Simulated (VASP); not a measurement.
# Tl (Im-3m) in VASP: further runs

The runs below take Tl through single point, with PBE.

Program: VASP 6.6.1. These are calculated values, not measurements. Logs are shortened: lines on timing, memory, paths and dates and some standing lists are left out, and cuts for length are marked.

## (1) The cell of the first run

Symmetry: Im-3m, No. 229, cubic system. Conventional cell: a = 4.030 Å, b = 4.030 Å, c = 4.030 Å, α = 90.00°, β = 90.00°, γ = 90.00°. Tl (site symmetry m-3m) has 14 Tl at 3.49 to 4.03 Å within 4.6 Å.

This isn't the form of Tl at room conditions, which is hcp.

## (2) Single point, PBE

Input file INCAR:

```
SYSTEM = Tl
PREC = Accurate ; ENCUT = 520
EDIFF = 1E-6 ; ISMEAR = -1
SIGMA = 0.06122561905347299 ; LREAL = .FALSE.
LASPH = .TRUE. ; NELM = 80
ALGO = Normal ; ISIF = 2
LWAVE = .FALSE. ; LCHARG = .FALSE.
GGA = PE ; NBANDS = 12
```

Input file KPOINTS:

```
Automatic mesh
0
G
  20 20 20
  0 0 0
```

Input file POSCAR:

```
Tl
1.0
   -2.0149478361      2.0149478361      2.0149478361
    2.0149478361     -2.0149478361      2.0149478361
    2.0149478361      2.0149478361     -2.0149478361
Tl
1
Direct
    0.0000000000      0.0000000000      0.0000000000
```

Potentials or basis: VASP PAW PBE potentials, release 64 (Tl_d).

Launch:

```console
cat potpaw_PBE.64/Tl_d/POTCAR > POTCAR
mpirun -np 1 vasp_std > vasp.out
```

OUTCAR:

```text
SYSTEM = Tl
   PREC = Accurate
   ENCUT = 520
   EDIFF = 1E-6
   ISMEAR = -1
   LREAL = .FALSE.
   LASPH = .TRUE.
   NELM = 80
   ISIF = 2
   GGA = PE

 ion  position               nearest neighbor table
   1  0.000  0.000  0.000-

  LATTYP: Found a body centered cubic cell.
 ALAT       =     4.0298956722

  Lattice vectors:

 A1 = (  -2.0149478361,   2.0149478361,   2.0149478361)
 A2 = (   2.0149478361,  -2.0149478361,   2.0149478361)
 A3 = (   2.0149478361,   2.0149478361,  -2.0149478361)

Analysis of symmetry for initial positions (statically):
=====================================================================
 Subroutine PRICEL returns:
 Original cell was already a primitive cell.

 Routine SETGRP: Setting up the symmetry group for a
 body centered cubic supercell.

 Subroutine GETGRP returns: Found 48 space group operations
 (whereof 48 operations were pure point group operations)
 out of a pool of 48 trial point group operations.

The static configuration has the point symmetry O_h .

Analysis of symmetry for dynamics (positions and initial velocities):
=====================================================================
 Subroutine PRICEL returns:
 Original cell was already a primitive cell.

 Routine SETGRP: Setting up the symmetry group for a
 body centered cubic supercell.

 Subroutine GETGRP returns: Found 48 space group operations
 (whereof 48 operations were pure point group operations)
 out of a pool of 48 trial point group operations.

The dynamic configuration has the point symmetry O_h .

 Subroutine INISYM returns: Found 48 space group operations
 (whereof 48 operations are pure point group operations),
 and found     1 'primitive' translations

----------------------------------------------------------------------------------------

                                     Primitive cell

  volume of cell :      32.7229

  direct lattice vectors                    reciprocal lattice vectors
    -2.014947836  2.014947836  2.014947836     0.000000000  0.248145382  0.248145382
     2.014947836 -2.014947836  2.014947836     0.248145382  0.000000000  0.248145382
     2.014947836  2.014947836 -2.014947836     0.248145382  0.248145382  0.000000000

  length of vectors
     3.489992027  3.489992027  3.489992027     0.350930564  0.350930564  0.350930564

  position of ions in fractional coordinates (direct lattice)
     0.000000000  0.000000000  0.000000000

  ion indices of the primitive-cell ions
   primitive index   ion index
                 1           1

----------------------------------------------------------------------------------------

 KPOINTS: Automatic mesh

Automatic generation of k-mesh.
 Grid dimensions read from file:
 generate k-points for:   20   20   20

 Generating k-lattice:

  Cartesian coordinates                     Fractional coordinates (reciprocal lattice)
     0.000000000  0.012407269  0.012407269     0.050000000  0.000000000  0.000000000
     0.012407269  0.000000000  0.012407269     0.000000000  0.050000000  0.000000000
     0.012407269  0.012407269  0.000000000     0.000000000  0.000000000  0.050000000

  Length of vectors
     0.017546528  0.017546528  0.017546528

  Shift w.r.t. Gamma in fractional coordinates (k-lattice)
     0.000000000  0.000000000  0.000000000

 Subroutine IBZKPT returns following result:
 ===========================================

 Found    256 irreducible k-points:

 Following reciprocal coordinates:
            Coordinates               Weight
  0.000000  0.000000  0.000000      1.000000
  0.050000  0.000000  0.000000     12.000000
  0.100000  0.000000  0.000000     12.000000
  0.150000  0.000000  0.000000     12.000000
  0.200000  0.000000  0.000000     12.000000
  0.250000  0.000000  0.000000     12.000000
[... 16 lines left out ...]
  0.200000  0.100000 -0.000000     48.000000
  0.250000  0.100000 -0.000000     48.000000
 [... further k-points ...]
   k-points           NKPTS =    256   k-points in BZ     NKDIM =    256   number of bands    NBANDS=     12
   number of dos      NEDOS =    301   number of ions     NIONS =      1
   total plane-waves  NPLWV =  21952
   dimension x,y,z NGX =    28 NGY =   28 NGZ =   28
   dimension x,y,z NGXF=    56 NGYF=   56 NGZF=   56
   ions per type =               1
   NGX,Y,Z   is equivalent  to a cutoff of  13.34, 13.34, 13.34 a.u.
   NGXF,Y,Z  is equivalent  to a cutoff of  26.68, 26.68, 26.68 a.u.
 SYSTEM =  Tl
   PREC   = accura    normal or accurate (medium, high low for compatibility)
   ISTART =      0    job   : 0-new  1-cont  2-samecut
   ICHARG =      2    charge: 1-file 2-atom 10-const
   ISPIN  =      1    spin polarized calculation?
   LNONCOLLINEAR =      F non collinear calculations
   LSORBIT =      F    spin-orbit coupling
   LASPH  =      T    aspherical Exc in radial PAW
   ENCUT  =  520.0 eV  38.22 Ry    6.18 a.u.   6.49  6.49  6.49*2*pi/ulx,y,z
   NELM   =     80;   NELMIN=  2; NELMDL= -5     # of ELM steps
   EDIFF  = 0.1E-05   stopping-criterion for ELM
   LREAL  =      F    real-space projection
[... 7 lines left out ...]
   TEBEG  =    0.0;   TEEND  =   0.0 temperature during run
   PSTRESS=    0.0 pullay stress
   NELECT =      13.0000    total number of electrons
   NUPDOWN=      -1.0000    fix difference up-down
   EMIN   =  10.00;   EMAX   =-10.00  energy-range for DOS
   EFERMI =   0.00;   METHOD = LEGACY
   ISMEAR =    -1;   SIGMA  =   0.06  broadening in eV -4-tet -1-fermi 0-gaus
   EFERMI_NEDOS =   21; number of points for ismear=-14 and -15
   IALGO  =     38    algorithm
   IMIX   =      4    mixing-type and parameters
     AMIX     =   0.40;   BMIX     =  1.00
     AMIX_MAG =   1.60;   BMIX_MAG =  1.00
  volume/ion in A,a.u.               =      32.72       220.82
  Fermi-wavevector in a.u.,A,eV,Ry     =   1.203480  2.274247 19.706184  1.448364
  Thomas-Fermi vector in A             =   2.339232
   LORBIT       =      0    0 simple, 1 ext, 2 COOP (PROOUT), +10 PAW based schemes
   GGA     = PE    functional components
   LHFCALC =     F    Hartree Fock is set to
   AEXX    =    0.0000 exact exchange contribution
   IVDW    =     0    specifies the selected vdW correction
   LEPSILON=     F    determine dielectric tensor
   LRPA    =     F    only Hartree local field effects (RPA)
 non-spin polarized calculation
  energy-cutoff  :      520.00
  volume of cell :       32.72
 maximum number of plane-waves:       935
 NGX is ok and might be reduce to    28

 number of electron      12.9999999 magnetization

 Free energy of the ion-electron system (eV)
  ---------------------------------------------------
  ext. energy  EPLUGINS =         0.00000000
  ---------------------------------------------------
  free energy    TOTEN  =        -2.22036012 eV

  energy without entropy =       -2.21391366  energy(sigma->0) =       -2.21713689

 E-fermi :   5.2747     XC(G=0):  -9.5352

 val. band max:        5.2709677378   @ k =  -0.4500   0.4500   0.3000
 cond. band min:       5.2961800952   @ k =  -0.3000   0.4500   0.0500
 fundamental gap:      0.0252123574
 Fermi energy:         5.2747031590

 k-point     1 :       0.0000    0.0000    0.0000
  band No.  band energies     occupation
      1      -6.2622      2.00000
      2      -6.2622      2.00000
      3      -6.2622      2.00000
      4      -5.9519      2.00000
      5      -5.9519      2.00000
      6      -3.9377      2.00000
      7      14.7256      0.00000
      8      14.7256      0.00000
      9      14.7256      0.00000
     10      17.2536      0.00000
     11      17.2536      0.00000
     12      17.2536      0.00000

 k-point     2 :       0.0500    0.0000    0.0000
  band No.  band energies     occupation
      1      -6.2653      2.00000
      2      -6.2593      2.00000
      3      -6.2505      2.00000
      4      -5.9553      2.00000
      5      -5.9520      2.00000
      6      -3.8879      2.00000
      7      14.1364      0.00000
      8      14.5414      0.00000
      9      14.6402      0.00000
     10      16.9286      0.00000
     11      17.1676      0.00000
     12      17.2021      0.00000

 k-point     3 :       0.1000    0.0000    0.0000
  band No.  band energies     occupation
      1      -6.2744      2.00000
      2      -6.2523      2.00000
      3      -6.2162      2.00000
      4      -5.9648      2.00000
      5      -5.9523      2.00000
      6      -3.7376      2.00000
      7      12.8369      0.00000
      8      14.0680      0.00000
      9      14.3862      0.00000
     10      16.3851      0.00000
     11      16.9558      0.00000
     12      17.1653      0.00000

 k-point     4 :       0.1500    0.0000    0.0000
  band No.  band energies     occupation
      1      -6.2884      2.00000
      2      -6.2454      2.00000
      3      -6.1623      2.00000
      4      -5.9778      2.00000
      5      -5.9526      2.00000
      6      -3.4848      2.00000
      7      11.3262      0.00000
      8      13.4495      0.00000
      9      13.9997      0.00000
     10      15.8766      0.00000
     11      16.6962      0.00000
     12      17.2779      0.00000

 k-point     5 :       0.2000    0.0000    0.0000
  band No.  band energies     occupation
      1      -6.3061      2.00000
      2      -6.2442      2.00000
      3      -6.0931      2.00000
      4      -5.9897      2.00000
      5      -5.9530      2.00000
      6      -3.1282      2.00000
      7       9.7886      0.00000
      8      12.7940      0.00000
      9      13.5526      0.00000
     10      15.4432      0.00000
     11      16.4393      0.00000
     12      17.5584      0.00000

 k-point     6 :       0.2500    0.0000    0.0000
  band No.  band energies     occupation
      1      -6.3256      2.00000
      2      -6.2531      2.00000
      3      -6.0149      2.00000
      4      -5.9956      2.00000
      5      -5.9533      2.00000
      6      -2.6694      2.00000
      7       8.2917      0.00000
      8      12.1672      0.00000
      9      13.1097      0.00000
     10      15.0898      0.00000
     11      16.2095      0.00000
     12      17.9786      0.00000

 k-point     7 :       0.3000    0.0000    0.0000
  band No.  band energies     occupation
      1      -6.3451      2.00000
      2      -6.2718      2.00000
      3      -5.9940      2.00000
      4      -5.9535      2.00000
      5      -5.9350      2.00000
      6      -2.1141      2.00000
      7       6.8692      0.00000
      8      11.6101      0.00000
      9      12.7129      0.00000
     10      14.8128      0.00000
     11      16.0173      0.00000
     12      18.5050      0.00000

 k-point     8 :       0.3500    0.0000    0.0000
  band No.  band energies     occupation
      1      -6.3625      2.00000
      2      -6.2953      2.00000
      3      -5.9874      2.00000
      4      -5.9535      2.00000
      5      -5.8613      2.00000
      6      -1.4759      2.00000
      7       5.5483      0.02265
      8      11.1505      0.00000
      9      12.3866      0.00000
     10      14.6063      0.00000
     11      15.8668      0.00000
     12      19.1001      0.00000
[... 166 lines left out ...]
 k-point    20 :       0.4500    0.0500    0.0000
  band No.  band energies     occupation
      1      -6.3826      2.00000
      2      -6.3300      2.00000
      3      -5.9730      2.00000
      4      -5.9562      2.00000
      5      -5.7596      2.00000
      6       0.0977      2.00000
      7       3.1832      2.00000
      8      10.2520      0.00000
      9      11.7510      0.00000
     10      14.6643      0.00000
     11      15.9903      0.00000
     12      20.1838      0.00000

 k-point    21 :       0.1000    0.1000    0.0000
  band No.  band energies     occupation
      1      -6.2830      2.00000
      2      -6.2523      2.00000
      3      -6.1351      2.00000
      4      -5.9849      2.00000
      5      -5.9535      2.00000
      6      -3.3321      2.00000
      7      10.8622      0.00000
      8      12.6041      0.00000
      9      13.5641      0.00000
     10      16.4742      0.00000
     11      16.5404      0.00000
     12      17.5885      0.00000

 k-point    22 :       0.1500    0.1000    0.0000
  band No.  band energies     occupation
      1      -6.2968      2.00000
      2      -6.2471      2.00000
      3      -6.0771      2.00000
      4      -5.9962      2.00000
      5      -5.9541      2.00000
      6      -2.9751      2.00000
      7       9.5839      0.00000
      8      11.7559      0.00000
      9      13.0935      0.00000
     10      16.1836      0.00000
     11      16.7742      0.00000
     12      17.7100      0.00000

 k-point    23 :       0.2000    0.1000   -0.0000
  band No.  band energies     occupation
      1      -6.3143      2.00000
      2      -6.2473      2.00000
      3      -6.0148      2.00000
      4      -6.0009      2.00000
      5      -5.9533      2.00000
      6      -2.5177      2.00000
      7       8.2333      0.00000
      8      11.0532      0.00000
      9      12.6421      0.00000
     10      15.8696      0.00000
     11      17.1080      0.00000
     12      17.6500      0.00000

 k-point    24 :       0.2500    0.1000   -0.0000
  band No.  band energies     occupation
      1      -6.3322      2.00000
      2      -6.2574      2.00000
      3      -6.0021      2.00000
      4      -5.9657      2.00000
      5      -5.9326      2.00000
      6      -1.9666      2.00000
      7       6.8982      0.00000
      8      10.4803      0.00000
      9      12.2427      0.00000
     10      15.6027      0.00000
     11      17.2510      0.00000
     12      17.7998      0.00000

 [... further k-points ...]
[... 5 lines left out ...]
  --------------------------------------------------------------------------------------
  -------------------------------------------------------------------------------------
  Total       -0.2085536     -0.2085536     -0.2085536      0.0000000     -0.0000000     -0.0000000
  in kB      -10.2112014    -10.2112014    -10.2112014      0.0000000     -0.0000000     -0.0000000
  external PRESSURE =     -10.2112014 kB  Pullay stress =       0.0000000 kB

 VOLUME and BASIS-vectors are now :
 -----------------------------------------------------------------------------
  energy-cutoff  :      520.00
  volume of cell :       32.72
      direct lattice vectors                 reciprocal lattice vectors
    -2.014947836  2.014947836  2.014947836     0.000000000  0.248145382  0.248145382
     2.014947836 -2.014947836  2.014947836     0.248145382  0.000000000  0.248145382
     2.014947836  2.014947836 -2.014947836     0.248145382  0.248145382  0.000000000

 POSITION                                       TOTAL-FORCE (eV/Angst)
 -----------------------------------------------------------------------------------
      0.00000      0.00000      0.00000         0.000000      0.000000      0.000000
 -----------------------------------------------------------------------------------
    total drift:                               -0.000000     -0.000000     -0.000000

  FREE ENERGIE OF THE ION-ELECTRON SYSTEM (eV)
  ---------------------------------------------------
  free  energy   TOTEN  =        -2.2203601193 eV

  energy  without entropy=       -2.2139136615  energy(sigma->0) =       -2.21713689
```

Run time: 54 s. Hardware: 1 thread of Intel Xeon Platinum 8259CL at 2.50GHz (Skylake/Cascade Lake), shared host; peak memory 0.23 GiB.

Results:

* Free energy: -2.2204 eV
* Pressure: -1.0 GPa
* Band gap on the k mesh: zero (an odd number of electrons rules out a gap without spin polarisation)

Caveat: spin-orbit coupling is left out, which moves the levels of the heavy elements.

## (3) Single point, PBE

This run uses another cell than the first one, of 33.35 Å³/atom.

Input file INCAR:

```
SYSTEM = Tl
  ALGO = Normal
  EDIFF = 1E-6
  ENCUT = 520
  GGA = PE
  ISIF = 2
  ISMEAR = -1
  LASPH = .True.
  LCHARG = .False.
  LREAL = .False.
  LWAVE = .False.
  NBANDS = 12
  NELM = 60
  PREC = Accurate
  SIGMA = 0.06122561905347299
```

Input file KPOINTS:

```
k-points
0
Gamma
  20 20 20
  0 0 0
```

Input file POSCAR:

```
Tl
1.0
   -2.0277822448      2.0277822448      2.0277822448
    2.0277822448     -2.0277822448      2.0277822448
    2.0277822448      2.0277822448     -2.0277822448
Tl
1
Direct
    0.0000000000      0.0000000000      0.0000000000
```

Potentials or basis: VASP PAW PBE potentials, release 64 (Tl_d).

Launch:

```console
cat potpaw_PBE.64/Tl_d/POTCAR > POTCAR
mpirun -np 1 vasp_std > vasp.out
```

Wall time 55 s (1 thread of Intel Xeon Platinum 8259CL at 2.50GHz (Skylake/Cascade Lake), shared host); peak memory 0.23 GiB.

It converged, with:

```
Free energy            : -2.2159 eV
Pressure               : -1.4 GPa
Band gap on the k mesh : zero (an odd number of electrons rules out a gap without spin polarisation)
```

Levels at points of the mesh, in eV from the Fermi level:
| k point | band 4 | band 5 | band 6 | band 7 | band 8 | band 9 |
| --- | --- | --- | --- | --- | --- | --- |
| (0.00, 0.00, 0.00) | -11.23 | -11.23 | -9.11 | 9.27 | 9.27 | 9.27 |
| (0.50, 0.00, 0.00) | -11.23 | -11.04 | -5.13 | -2.19 | 5.17 | 6.60 |
| (0.50, 0.50, 0.50) | -11.08 | -11.08 | -2.43 | 1.42 | 1.42 | 1.42 |

Caveat: spin-orbit coupling is left out, which moves the levels of the heavy elements.

The gap in the log of VASP goes by the Fermi energy; the results here count the filled bands.